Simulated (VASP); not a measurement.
# AgCl in VASP: further runs, part 2 of 4

VASP 6.6.1. The steps go on from the part before.

## 4. Electric field gradients, LDA (equal xy, yz and zx shear strains of -3 %)

The input, INCAR:

```
SYSTEM = AgCl
ALGO = Normal
EDIFF = 1E-8
ENCUT = 400
GGA = CA
GGA_COMPAT = .FALSE.
ISIF = 2
ISMEAR = -1
LASPH = .TRUE.
LCHARG = .FALSE.
LEFG = .TRUE.
LREAL = .FALSE.
LWAVE = .FALSE.
NBANDS = 16
NELM = 120
PREC = Accurate
SIGMA = 0.02
```

The input, KPOINTS:

```
k-points
0
G
  8 8 8
  0 0 0
```

The input, POSCAR:

```
AgCl
1.0
   -0.0831945000      2.7315527500      2.7315527500
    2.7315527500     -0.0831945000      2.7315527500
    2.7315527500      2.7315527500     -0.0831945000
Ag Cl
1 1
Direct
    0.5000000000      0.5000000000      0.5000000000
    0.0000000000      0.0000000000      0.0000000000
```

Potentials or basis: VASP PAW LDA potentials, release 64 (Ag, Cl).

Launch:

```sh
$ cat potpaw_LDA.64/Ag/POTCAR potpaw_LDA.64/Cl/POTCAR > POTCAR
$ mpirun -np 1 vasp_std > vasp.out
```

OUTCAR:

```text
SYSTEM = AgCl
   EDIFF = 1E-8
   ENCUT = 400
   GGA = CA
   ISIF = 2
   ISMEAR = -1
   LASPH = .TRUE.
   LREAL = .FALSE.
   NELM = 120
   PREC = Accurate

 ion  position               nearest neighbor table
   1  0.500  0.500  0.500-   2 2.77   2 2.77   2 2.77   2 2.77   2 2.77   2 2.77
   2  0.000  0.000  0.000-   1 2.77   1 2.77   1 2.77   1 2.77   1 2.77   1 2.77

  LATTYP: Found a trigonal (rhomboedric) cell.
 ALAT       =     3.8638946902
 COS(alpha) =     0.4693254694

  Lattice vectors:

 A1 = (  -0.0831945000,   2.7315527500,   2.7315527500)
 A2 = (   2.7315527500,  -0.0831945000,   2.7315527500)
 A3 = (   2.7315527500,   2.7315527500,  -0.0831945000)

Analysis of symmetry for initial positions (statically):
=====================================================================
 Subroutine PRICEL returns:
 Original cell was already a primitive cell.

 Routine SETGRP: Setting up the symmetry group for a
 trigonal (rhombohedral) supercell.

 Subroutine GETGRP returns: Found 12 space group operations
 (whereof 12 operations were pure point group operations)
 out of a pool of 12 trial point group operations.

The static configuration has the point symmetry D_3d.

Analysis of symmetry for dynamics (positions and initial velocities):
=====================================================================
 Subroutine PRICEL returns:
 Original cell was already a primitive cell.

 Routine SETGRP: Setting up the symmetry group for a
 trigonal (rhombohedral) supercell.

 Subroutine GETGRP returns: Found 12 space group operations
 (whereof 12 operations were pure point group operations)
 out of a pool of 12 trial point group operations.

The dynamic configuration has the point symmetry D_3d.

 Subroutine INISYM returns: Found 12 space group operations
 (whereof 12 operations are pure point group operations),
 and found     1 'primitive' translations

----------------------------------------------------------------------------------------

                                     Primitive cell

  volume of cell :      42.6240

  direct lattice vectors                    reciprocal lattice vectors
    -0.083194500  2.731552750  2.731552750    -0.174888897  0.180382789  0.180382789
     2.731552750 -0.083194500  2.731552750     0.180382789 -0.174888897  0.180382789
     2.731552750  2.731552750 -0.083194500     0.180382789  0.180382789 -0.174888897

  length of vectors
     3.863894690  3.863894690  3.863894690     0.309292786  0.309292786  0.309292786

  position of ions in fractional coordinates (direct lattice)
     0.500000000  0.500000000  0.500000000
     0.000000000  0.000000000  0.000000000

  ion indices of the primitive-cell ions
   primitive index   ion index
                 1           1
                 2           2

----------------------------------------------------------------------------------------

 KPOINTS: k-points

Automatic generation of k-mesh.
 Grid dimensions read from file:
 generate k-points for:    8    8    8

 Generating k-lattice:

[... 64 lines left out ...]
   NSW    =      0    number of steps for IOM
   IBRION =     -1    ionic relax: 0-MD 1-quasi-New 2-CG
   NFREE  =      0    steps in history (QN), initial steepest desc. (CG)
   ISIF   =      2    stress and relaxation
   ISYM   =      2    0-nonsym 1-usesym 2-fastsym
   POTIM  = 0.5000    time-step for ionic-motion
   TEBEG  =    0.0;   TEEND  =   0.0 temperature during run
   PSTRESS=    0.0 pullay stress
   NELECT =      18.0000    total number of electrons
   NUPDOWN=      -1.0000    fix difference up-down
   EMIN   =  10.00;   EMAX   =-10.00  energy-range for DOS
   EFERMI =   0.00;   METHOD = LEGACY
   ISMEAR =    -1;   SIGMA  =   0.02  broadening in eV -4-tet -1-fermi 0-gaus
   EFERMI_NEDOS =   21; number of points for ismear=-14 and -15
   IALGO  =     38    algorithm
   IMIX   =      4    mixing-type and parameters
     AMIX     =   0.40;   BMIX     =  1.00
     AMIX_MAG =   1.60;   BMIX_MAG =  1.00
  volume/ion in A,a.u.               =      21.31       143.82
  Fermi-wavevector in a.u.,A,eV,Ry     =   1.228234  2.321025 20.525180  1.508558
  Thomas-Fermi vector in A             =   2.363167
   LORBIT       =      0    0 simple, 1 ext, 2 COOP (PROOUT), +10 PAW based schemes
   GGA     = CA    functional components
   LHFCALC =     F    Hartree Fock is set to
   AEXX    =    0.0000 exact exchange contribution
   IVDW    =     0    specifies the selected vdW correction
   LEPSILON=     F    determine dielectric tensor
   LRPA    =     F    only Hartree local field effects (RPA)
 non-spin polarized calculation
  energy-cutoff  :      400.00
  volume of cell :       42.62
 maximum number of plane-waves:       790
 NGX is ok and might be reduce to    28

 number of electron      17.9999998 magnetization

 Free energy of the ion-electron system (eV)
  ---------------------------------------------------
  ext. energy  EPLUGINS =         0.00000000
  ---------------------------------------------------
  free energy    TOTEN  =        -6.70981464 eV

  energy without entropy =       -6.70981464  energy(sigma->0) =       -6.70981464

 E-fermi :   3.9326     XC(G=0): -10.4447

 val. band max:        3.6138334993   @ k =   0.5000   0.5000   0.5000
 cond. band min:       4.2191676826   @ k =   0.0000   0.0000   0.0000
 fundamental gap:      0.6053341833
 Fermi energy:         3.9326116846

 k-point     1 :       0.0000    0.0000    0.0000
  band No.  band energies     occupation
      1     -11.4620      2.00000
      2       1.0265      2.00000
      3       1.0265      2.00000
      4       1.1079      2.00000
      5       1.1083      2.00000
      6       1.1083      2.00000
[... 433 lines left out ...]
      3      -0.4627      2.00000
      4       0.0286      2.00000
      5       1.2344      2.00000
      6       1.3596      2.00000
[... 8 lines left out ...]
     15      17.2119      0.00000
     16      17.5050      0.00000

 [... further k-points ...]
[... 5 lines left out ...]
  --------------------------------------------------------------------------------------
  -------------------------------------------------------------------------------------
  Total       -1.5402582     -1.5402582     -1.5402582      0.0653463      0.0653463      0.0653463
  in kB      -57.8962199    -57.8962199    -57.8962199      2.4562776      2.4562776      2.4562776
  external PRESSURE =     -57.8962199 kB  Pullay stress =       0.0000000 kB

 VOLUME and BASIS-vectors are now :
 -----------------------------------------------------------------------------
  energy-cutoff  :      400.00
  volume of cell :       42.62
      direct lattice vectors                 reciprocal lattice vectors
    -0.083194500  2.731552750  2.731552750    -0.174888897  0.180382789  0.180382789
     2.731552750 -0.083194500  2.731552750     0.180382789 -0.174888897  0.180382789
     2.731552750  2.731552750 -0.083194500     0.180382789  0.180382789 -0.174888897

 POSITION                                       TOTAL-FORCE (eV/Angst)
 -----------------------------------------------------------------------------------
      2.68996      2.68996      2.68996        -0.000000      0.000000      0.000000
      0.00000      0.00000      0.00000         0.000000     -0.000000     -0.000000
 -----------------------------------------------------------------------------------
    total drift:                                0.000000      0.000000      0.000000

  FREE ENERGIE OF THE ION-ELECTRON SYSTEM (eV)
  ---------------------------------------------------
  free  energy   TOTEN  =        -6.7098146377 eV

  energy  without entropy=       -6.7098146361  energy(sigma->0) =       -6.70981464

 Electric field gradients (V/A^2)
---------------------------------------------------------------------
 ion       V_xx      V_yy      V_zz      V_xy      V_xz      V_yz
---------------------------------------------------------------------
   1       0.000    -0.000    -0.000     3.342     3.342     3.342
   2       0.000    -0.000     0.000    -6.735    -6.735    -6.735
---------------------------------------------------------------------

 Electric field gradients after diagonalization (V/A^2)
 (convention: |V_zz| > |V_xx| > |V_yy|)
----------------------------------------------------------------------
 ion       V_xx      V_yy      V_zz     asymmetry (V_yy - V_xx)/ V_zz
----------------------------------------------------------------------
   1      -3.342    -3.342     6.684       0.000
   2       6.735     6.735   -13.470       0.000
----------------------------------------------------------------------

           NMR quadrupolar parameters

 Cq : quadrupolar parameter    Cq=e*Q*V_zz/h
 eta: asymmetry parameters     (V_yy - V_xx)/ V_zz
 Q  : nuclear electric quadrupole moment in mb (millibarn)
----------------------------------------------------------------------
 ion       Cq(MHz)       eta       Q (mb)
----------------------------------------------------------------------
   1       0.016       0.000       1.000
   2      -0.033       0.000       1.000
----------------------------------------------------------------------
```

stdout:

```text
POSCAR found type information on POSCAR AgCl
 POSCAR found :  2 types and       2 ions
 scaLAPACK will be used
 LDA part: xc-table for (Slater(with rela. corr.)+CA(PZ))
 , standard interpolation
 POSCAR, INCAR and KPOINTS ok, starting setup
 FFT: planning ... GRIDC
 FFT: planning ... GRID_SOFT
 FFT: planning ... GRID
 WAVECAR not read
 entering main loop
ion   1

ion   2
```

Run time: 26 s. Hardware: 1 thread of Intel Xeon Platinum 8259CL at 2.50GHz (Skylake/Cascade Lake), shared host; peak memory 0.15 GiB.

What came out:

- Free energy: -6.7098 eV
- Pressure: -5.8 GPa
- Band gap on the k mesh: 0.61 eV (least direct gap 2.80 eV)
- Largest electric field gradient by atom: Ag +6.7; Cl -13.5 V/Å²

Stress tensor (GPa, compression positive):
```
-5.79  0.25  0.25
 0.25 -5.79  0.25
 0.25  0.25 -5.79
```

Electric field gradients, principal values (V/Å²):
| atom | least | middle | greatest (by size) |
| --- | --- | --- | --- |
| 1 Ag | -3.342 | -3.342 | 6.684 |
| 2 Cl | 6.735 | 6.735 | -13.470 |

Caveat: the cell differs from its parent crystal (equal xy, yz and zx shear strains of -3 %); the cell stands under tension; semilocal functionals underestimate gaps, and a narrow one can read as zero; without QUAD_EFG the Cq values of the log hold for a quadrupole moment of 1 mb, not for the nuclei.

[end of part 2 of 4]
